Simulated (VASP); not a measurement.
Crystal: Sn5Ge.

```
Ge Sn
1.0
     4.43630    0.00000    0.00000
    -2.21815    3.84195    0.00000
     0.00000    0.00000   10.86667
Ge Sn
1 5
Cartesian
  0.0000 0.0000 0.0000
  2.2181 1.2806 7.2444
  0.0000 2.5613 3.6222
  2.2181 1.2806 9.9611
  0.0000 2.5613 6.3389
  0.0000 0.0000 2.7167
```

- Program: VASP 6.6.1
- Task: relaxation of cell and atoms
- Functional: PBE
- Potentials or basis: VASP PAW PBE potentials, release 64 (Ge_d, Sn_d)
- Cutoff: 600 eV
- k mesh: 6 × 6 × 2
- Occupations: fermi-dirac, width 0.02 eV
- Spin: no spin polarisation

At the start: pressure 6.1 GPa; volume 30.87 Å³/atom.

Question: How do energy, volume and symmetry change on relaxing?

Answer: Over 18 steps the energy falls by 86.0 meV/atom and the volume is 34.58 Å³/atom (+12.0 %); space group P3m1 (No. 156, to 0.1 Å) before and after.

Step by step:
| step | energy change (eV) | largest force (eV/Å) | pressure (GPa) | volume (Å³) |
| --- | --- | --- | --- | --- |
| 1 | 0.0000 | 1.1566 | 6.15 | 185.21 |
| 2 | -0.4118 | 0.3749 | -1.69 | 218.82 |
| 3 | -0.4575 | 0.5122 | -0.28 | 209.54 |
| 4 | -0.4573 | 0.5227 | -0.14 | 209.03 |
| 5 | -0.4808 | 0.3651 | -0.06 | 208.26 |
| 6 | -0.5066 | 0.2822 | 0.28 | 206.14 |
| 7 | -0.5139 | 0.1506 | -0.12 | 208.28 |
| 8 | -0.5140 | 0.1398 | -0.17 | 208.47 |
| 9 | -0.5160 | 0.0161 | 0.02 | 207.33 |
| 10 | -0.5160 | 0.0228 | 0.01 | 207.40 |
| 11 | -0.5160 | 0.0204 | 0.02 | 207.38 |
| 12 | -0.5161 | 0.0260 | -0.01 | 207.48 |
| 13 | -0.5161 | 0.0253 | 0.01 | 207.48 |
| 14 | -0.5161 | 0.0251 | 0.01 | 207.48 |
| 15 | -0.5162 | 0.0138 | -0.03 | 207.60 |
| 16 | -0.5162 | 0.0132 | -0.03 | 207.62 |
| 17 | -0.5162 | 0.0097 | 0.04 | 207.39 |
| 18 | -0.5162 | 0.0047 | 0.01 | 207.47 |

Final structure:
```xyz
6
Lattice="4.6097 0.0000 0.0000 -2.3049 3.9921 0.0000 0.0000 0.0000 11.2741" Properties=species:S:1:pos:R:3 pbc="T T T"
Ge    0.0000    0.0000   11.2626
Sn    2.3049    1.3307    7.5851
Sn    0.0000    2.6614    3.7017
Sn    2.3049    1.3307   10.4723
Sn    0.0000    2.6614    6.5709
Sn    0.0000    0.0000    2.6853
```

The PBE cell relaxation behind this (6 atoms in its input) needed 48 min on one MPI rank of Intel Xeon 8259CL. The command was `mpirun -np 1 vasp_std > vasp.out`. The host was shared, so the time is rough.
